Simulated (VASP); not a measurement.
# CoSn (P6/mmm) in VASP: single point with PBE

Aim: the single point of CoSn with PBE.

All numbers are computed with VASP 6.6.1; they aren't measurements. Logs are shortened: lines on timing, memory, paths and dates and some standing lists are left out, and cuts for length are marked.

### Step 1. The cell of the first run

Symmetry: P6/mmm, No. 191, hexagonal system. Conventional cell: a = 5.287 Å, b = 5.287 Å, c = 4.257 Å, α = 90.00°, β = 90.00°, γ = 120.00°. Within 3.5 Å of Co (site symmetry mmm) lie 6 Sn at 2.62 to 2.64 Å and 4 Co at 2.64 Å. Within 3.5 Å of Sn (site symmetry -6m2) lie 6 Co at 2.62 Å and 3 Sn at 3.05 Å. Sn (site symmetry 6/mmm) has 6 Co at 2.64 Å within 3.5 Å.

### Step 2. Single point, PBE

Contents of INCAR:

```
SYSTEM = CoSn
ALGO = Fast ; EDIFF = 1E-6
ENCUT = 520 ; GGA = PE
ISIF = 2 ; ISMEAR = -1
LASPH = .TRUE. ; LCHARG = .FALSE.
LREAL = .FALSE. ; LWAVE = .FALSE.
NBANDS = 44 ; NELM = 100
PREC = Accurate ; SIGMA = 0.15
```

Contents of KPOINTS:

```
k-points
0
G
  9 9 8
  0 0 0
```

Contents of POSCAR:

```
CoSn
1.0
    5.2874060017      0.0000000000      0.0000000000
   -2.6437030009      4.5790279176      0.0000000000
    0.0000000000      0.0000000000      4.2572280564
Co Sn
3 3
Direct
    0.0000000000      0.5000000000      0.0000000000
    0.5000000000      0.5000000000      0.0000000000
    0.5000000000      0.0000000000      0.0000000000
    0.6666666667      0.3333333333      0.5000000000
    0.3333333333      0.6666666667      0.5000000000
    0.0000000000      0.0000000000      0.0000000000
```

Potentials or basis: VASP PAW PBE potentials, release 64 (Co, Sn_d).

The run is started by

```console
cat potpaw_PBE.64/Co/POTCAR potpaw_PBE.64/Sn_d/POTCAR > POTCAR
mpirun -np 1 vasp_std > vasp.out
```

OUTCAR:

```text
SYSTEM = CoSn
   EDIFF = 1E-6
   ENCUT = 520
   GGA = PE
   ISIF = 2
   ISMEAR = -1
   LASPH = .TRUE.
   LREAL = .FALSE.
   NELM = 100
   PREC = Accurate

 ion  position               nearest neighbor table
   1  0.000  0.500  0.000-   4 2.62   5 2.62   4 2.62   5 2.62   3 2.64   3 2.64   2 2.64   2 2.64
                             6 2.64   6 2.64
   2  0.500  0.500  0.000-   4 2.62   5 2.62   4 2.62   5 2.62   6 2.64   6 2.64   1 2.64   1 2.64
                             3 2.64   3 2.64
   3  0.500  0.000  0.000-   4 2.62   5 2.62   4 2.62   5 2.62   1 2.64   1 2.64   6 2.64   6 2.64
                             2 2.64   2 2.64
   4  0.667  0.333  0.500-   1 2.62   1 2.62   3 2.62   3 2.62   2 2.62   2 2.62   5 3.05   5 3.05
                             5 3.05   6 3.72   6 3.72   6 3.72   6 3.72   6 3.72   6 3.72
   5  0.333  0.667  0.500-   1 2.62   1 2.62   3 2.62   3 2.62   2 2.62   2 2.62   4 3.05   4 3.05
                             4 3.05   6 3.72   6 3.72   6 3.72   6 3.72   6 3.72   6 3.72
   6  0.000  0.000  0.000-   2 2.64   2 2.64   3 2.64   3 2.64   1 2.64   1 2.64   5 3.72   4 3.72
                             5 3.72   4 3.72   4 3.72   5 3.72   5 3.72   4 3.72   5 3.72   5 3.72

  LATTYP: Found a hexagonal cell.
 ALAT       =     5.2874060017
 C/A-ratio  =     0.8051638280

  Lattice vectors:

 A1 = (   5.2874060017,   0.0000000000,   0.0000000000)
 A2 = (  -2.6437030009,   4.5790279176,   0.0000000000)
 A3 = (   0.0000000000,   0.0000000000,   4.2572280564)

Analysis of symmetry for initial positions (statically):
=====================================================================
 Subroutine PRICEL returns:
 Original cell was already a primitive cell.

 Routine SETGRP: Setting up the symmetry group for a
 hexagonal supercell.

 Subroutine GETGRP returns: Found 24 space group operations
 (whereof 24 operations were pure point group operations)
 out of a pool of 24 trial point group operations.

The static configuration has the point symmetry D_6h.

Analysis of symmetry for dynamics (positions and initial velocities):
=====================================================================
 Subroutine PRICEL returns:
 Original cell was already a primitive cell.

 Routine SETGRP: Setting up the symmetry group for a
 hexagonal supercell.

 Subroutine GETGRP returns: Found 24 space group operations
 (whereof 24 operations were pure point group operations)
 out of a pool of 24 trial point group operations.

The dynamic configuration has the point symmetry D_6h.

 Subroutine INISYM returns: Found 24 space group operations
 (whereof 24 operations are pure point group operations),
 and found     1 'primitive' translations

----------------------------------------------------------------------------------------

                                     Primitive cell

  volume of cell :     103.0725

  direct lattice vectors                    reciprocal lattice vectors
     5.287406002  0.000000000  0.000000000     0.189128658  0.109193481  0.000000000
    -2.643703001  4.579027918  0.000000000     0.000000000  0.218386963  0.000000000
     0.000000000  0.000000000  4.257228056     0.000000000  0.000000000  0.234894628

  length of vectors
     5.287406002  5.287406002  4.257228056     0.218386963  0.218386963  0.234894628

  position of ions in fractional coordinates (direct lattice)
     0.000000000  0.500000000  0.000000000
     0.500000000  0.500000000  0.000000000
     0.500000000  0.000000000  0.000000000
     0.666666667  0.333333333  0.500000000
     0.333333333  0.666666667  0.500000000
     0.000000000  0.000000000  0.000000000

  ion indices of the primitive-cell ions
   primitive index   ion index
                 1           1
                 2           2
                 3           3
                 4           4
                 5           5
                 6           6

----------------------------------------------------------------------------------------

 KPOINTS: k-points

Automatic generation of k-mesh.
 Grid dimensions read from file:
 generate k-points for:    9    9    8

 Generating k-lattice:

  Cartesian coordinates                     Fractional coordinates (reciprocal lattice)
     0.021014295  0.012132609  0.000000000     0.111111111 -0.000000000  0.000000000
     0.000000000  0.024265218  0.000000000     0.000000000  0.111111111  0.000000000
     0.000000000  0.000000000  0.029361828     0.000000000  0.000000000  0.125000000

  Length of vectors
     0.024265218  0.024265218  0.029361828

  Shift w.r.t. Gamma in fractional coordinates (k-lattice)
     0.000000000  0.000000000  0.000000000

 Subroutine IBZKPT returns following result:
 ===========================================

 Found     60 irreducible k-points:

 Following reciprocal coordinates:
            Coordinates               Weight
  0.000000  0.000000  0.000000      1.000000
  0.111111 -0.000000  0.000000      6.000000
  0.222222  0.000000  0.000000      6.000000
  0.333333  0.000000  0.000000      6.000000
  0.444444  0.000000  0.000000      6.000000
  0.111111  0.111111  0.000000      6.000000
[... 16 lines left out ...]
  0.333333  0.222222  0.125000     24.000000
  0.333333  0.333333  0.125000      4.000000
 [... further k-points ...]
   k-points           NKPTS =     60   k-points in BZ     NKDIM =     60   number of bands    NBANDS=     44
   number of dos      NEDOS =    301   number of ions     NIONS =      6
   total plane-waves  NPLWV =  51200
   dimension x,y,z NGX =    40 NGY =   40 NGZ =   32
   dimension x,y,z NGXF=    80 NGYF=   80 NGZF=   64
   ions per type =               3   3
   NGX,Y,Z   is equivalent  to a cutoff of  12.58, 12.58, 12.50 a.u.
   NGXF,Y,Z  is equivalent  to a cutoff of  25.15, 25.15, 24.99 a.u.
 SYSTEM =  CoSn
   PREC   = accura    normal or accurate (medium, high low for compatibility)
   ISTART =      0    job   : 0-new  1-cont  2-samecut
   ICHARG =      2    charge: 1-file 2-atom 10-const
   ISPIN  =      1    spin polarized calculation?
   LNONCOLLINEAR =      F non collinear calculations
   LSORBIT =      F    spin-orbit coupling
   LASPH  =      T    aspherical Exc in radial PAW
   ENCUT  =  520.0 eV  38.22 Ry    6.18 a.u.   9.83  9.83  7.92*2*pi/ulx,y,z
   NELM   =    100;   NELMIN=  2; NELMDL= -5     # of ELM steps
   EDIFF  = 0.1E-05   stopping-criterion for ELM
   LREAL  =      F    real-space projection
   EDIFFG = 0.1E-04   stopping-criterion for IOM
   NSW    =      0    number of steps for IOM
   IBRION =     -1    ionic relax: 0-MD 1-quasi-New 2-CG
   NFREE  =      0    steps in history (QN), initial steepest desc. (CG)
   ISIF   =      2    stress and relaxation
   ISYM   =      2    0-nonsym 1-usesym 2-fastsym
   POTIM  = 0.5000    time-step for ionic-motion
   TEBEG  =    0.0;   TEEND  =   0.0 temperature during run
   PSTRESS=    0.0 pullay stress
   NELECT =      69.0000    total number of electrons
   NUPDOWN=      -1.0000    fix difference up-down
   EMIN   =  10.00;   EMAX   =-10.00  energy-range for DOS
   EFERMI =   0.00;   METHOD = LEGACY
   ISMEAR =    -1;   SIGMA  =   0.15  broadening in eV -4-tet -1-fermi 0-gaus
   EFERMI_NEDOS =   21; number of points for ismear=-14 and -15
   IALGO  =     68    algorithm
   IMIX   =      4    mixing-type and parameters
     AMIX     =   0.40;   BMIX     =  1.00
     AMIX_MAG =   1.60;   BMIX_MAG =  1.00
  volume/ion in A,a.u.               =      17.18       115.93
  Fermi-wavevector in a.u.,A,eV,Ry     =   1.432112  2.706299 27.904788  2.050944
  Thomas-Fermi vector in A             =   2.551775
   LORBIT       =      0    0 simple, 1 ext, 2 COOP (PROOUT), +10 PAW based schemes
   GGA     = PE    functional components
   LHFCALC =     F    Hartree Fock is set to
   AEXX    =    0.0000 exact exchange contribution
   IVDW    =     0    specifies the selected vdW correction
   LEPSILON=     F    determine dielectric tensor
   LRPA    =     F    only Hartree local field effects (RPA)
 non-spin polarized calculation
 RMM-DIIS sequential band-by-band and
  energy-cutoff  :      520.00
  volume of cell :      103.07
 maximum number of plane-waves:      2800
 NGX is ok and might be reduce to    40
   NGX = 19   NGY = 19   NGZ = 15

 number of electron      69.0000022 magnetization

 Free energy of the ion-electron system (eV)
  ---------------------------------------------------
  ext. energy  EPLUGINS =         0.00000000
  ---------------------------------------------------
  free energy    TOTEN  =       -33.40538301 eV

  energy without entropy =      -33.03726939  energy(sigma->0) =      -33.22132620

 E-fermi :   9.7993     XC(G=0): -11.6925

 val. band max:        9.7660835775   @ k =   0.3333   0.2222   0.2500
 cond. band min:       9.8376923814   @ k =   0.3333   0.1111   0.2500
 fundamental gap:      0.0716088040
 Fermi energy:         9.7992790552

 k-point     1 :       0.0000    0.0000    0.0000
  band No.  band energies     occupation
      1     -11.7747      2.00000
      2     -11.6675      2.00000
      3     -11.6675      2.00000
      4     -11.6512      2.00000
      5     -11.6512      2.00000
      6     -11.5528      2.00000
[... 36 lines left out ...]
     43      15.4694      0.00000
     44      16.2108      0.00000

 k-point     2 :       0.1111   -0.0000    0.0000
  band No.  band energies     occupation
      1     -11.7738      2.00000
      2     -11.6685      2.00000
      3     -11.6676      2.00000
      4     -11.6611      2.00000
      5     -11.6568      2.00000
      6     -11.5665      2.00000
[... 36 lines left out ...]
     43      15.1480      0.00000
     44      15.2734      0.00000

 k-point     3 :       0.2222    0.0000    0.0000
  band No.  band energies     occupation
      1     -11.7715      2.00000
      2     -11.6813      2.00000
      3     -11.6711      2.00000
      4     -11.6710      2.00000
      5     -11.6669      2.00000
      6     -11.5768      2.00000
[... 976 lines left out ...]
     43      15.3206      0.00000
     44      15.8417      0.00000

 k-point    24 :       0.3333    0.3333    0.1250
  band No.  band energies     occupation
      1     -11.7667      2.00000
      2     -11.7396      2.00000
      3     -11.6669      2.00000
      4     -11.6669      2.00000
      5     -11.6322      2.00000
      6     -11.6322      2.00000
[... 36 lines left out ...]
     43      16.2346      0.00000
     44      16.2845      0.00000

 [... further k-points ...]
[... 5 lines left out ...]
  --------------------------------------------------------------------------------------
  -------------------------------------------------------------------------------------
  Total       -0.0306750     -0.0306750     -0.0991617      0.0000000      0.0000000      0.0000000
  in kB       -0.4768179     -0.4768179     -1.5413870      0.0000000      0.0000000      0.0000000
  external PRESSURE =      -0.8316743 kB  Pullay stress =       0.0000000 kB

 VOLUME and BASIS-vectors are now :
 -----------------------------------------------------------------------------
  energy-cutoff  :      520.00
  volume of cell :      103.07
      direct lattice vectors                 reciprocal lattice vectors
     5.287406002  0.000000000  0.000000000     0.189128658  0.109193481  0.000000000
    -2.643703001  4.579027918  0.000000000     0.000000000  0.218386963  0.000000000
     0.000000000  0.000000000  4.257228056     0.000000000  0.000000000  0.234894628

 POSITION                                       TOTAL-FORCE (eV/Angst)
 -----------------------------------------------------------------------------------
     -1.32185      2.28951      0.00000        -0.000000      0.000000      0.000000
      1.32185      2.28951      0.00000        -0.000000      0.000000      0.000000
      2.64370      0.00000      0.00000        -0.000000      0.000000      0.000000
      2.64370      1.52634      2.12861         0.000000     -0.000000     -0.000000
     -0.00000      3.05269      2.12861        -0.000000      0.000000      0.000000
      0.00000      0.00000      0.00000        -0.000000      0.000000      0.000000
 -----------------------------------------------------------------------------------
    total drift:                               -0.000000      0.000000     -0.000000

  FREE ENERGIE OF THE ION-ELECTRON SYSTEM (eV)
  ---------------------------------------------------
  free  energy   TOTEN  =       -33.4053830088 eV

  energy  without entropy=      -33.0372693942  energy(sigma->0) =      -33.22132620
```

Run time: 4.9 min. Hardware: 1 thread of Intel Xeon Platinum 8488C (Sapphire Rapids), shared host; peak memory 0.36 GiB.

What came out:

* Free energy: -33.4054 eV
* Pressure: -0.1 GPa
* Band gap on the k mesh: zero (an odd number of electrons rules out a gap without spin polarisation)

Stress tensor (GPa, compression positive):
```
-0.05  0.00  0.00
 0.00 -0.05  0.00
 0.00  0.00 -0.15
```

Caveat: spin-orbit coupling is left out, which moves the levels of the heavy elements; the run has no spin polarisation. Spin polarisation is off, so any magnetic state and its effect on volume and gap are missing.
